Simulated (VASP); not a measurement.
Set up this calculation in VASP 6.6.1, as the native input.

```yaml
Task: single point
Functional: revPBE
Potentials_or_basis: VASP PAW PBE potentials, release 64 (Ti_sv, S)
Cutoff: 400 eV
k_mesh: 9 × 9 × 1
Occupations: gaussian, width 0.1 eV
Spin: no spin polarisation
Dipole_correction: yes
Further_INCAR_settings: ALGO = Normal; EDIFF = 1e-06; NBANDS = 29; NELMDL = -8
```

The structure of Ti3S lies in POSCAR:

```
Ti3S
1.0
    2.9075446938      0.0000000000      0.0000000000
    0.0000000000      2.9075446938      0.0000000000
    0.0000000000      0.0000000000     19.3059826608
Ti S
3 1
Direct
    0.5000000000      0.5000000000      0.2071896609
    0.0000000000      0.0000000000      0.3057583584
    0.5000000000      0.5000000000      0.4043297250
    0.5000000000      0.5000000000      0.5245891987
```

One way to write it, as run:

INCAR

```
  PREC = Accurate
  ENCUT = 400
  EDIFF = 1E-6
  ISMEAR = 0
  SIGMA = 0.1
  LREAL = F
  LASPH = T
  NELM = 120
  ALGO = Normal
  ISIF = 2
  LWAVE = F
  LCHARG = F
  LDIPOL = T
  IDIPOL = 3
  DIPOL = 0.5 0.5 0.360
  GGA = RE
  NBANDS = 29
  GGA_COMPAT = F
  NELMDL = -8
```

KPOINTS

```
regular mesh
0
Gamma
  9 9 1
```

Potentials or basis: VASP PAW PBE potentials, release 64 (Ti_sv, S).

The run is started by

```sh
$ cat potpaw_PBE.64/Ti_sv/POTCAR potpaw_PBE.64/S/POTCAR > POTCAR
$ mpirun -np 1 vasp_std > vasp.out
```

It gave:

| Item | Value |
| --- | --- |
| Largest force | 0.595 eV/Å |
| Band gap on the k mesh | zero (bands 21 and 22 overlap by 0.98 eV) |

Caveat: the PAW data sets were made with another functional, which shifts forces and pressure a little.

Wall time 100 s on 1 thread of Intel Xeon 8481C (shared host), peak memory 0.23 GiB.
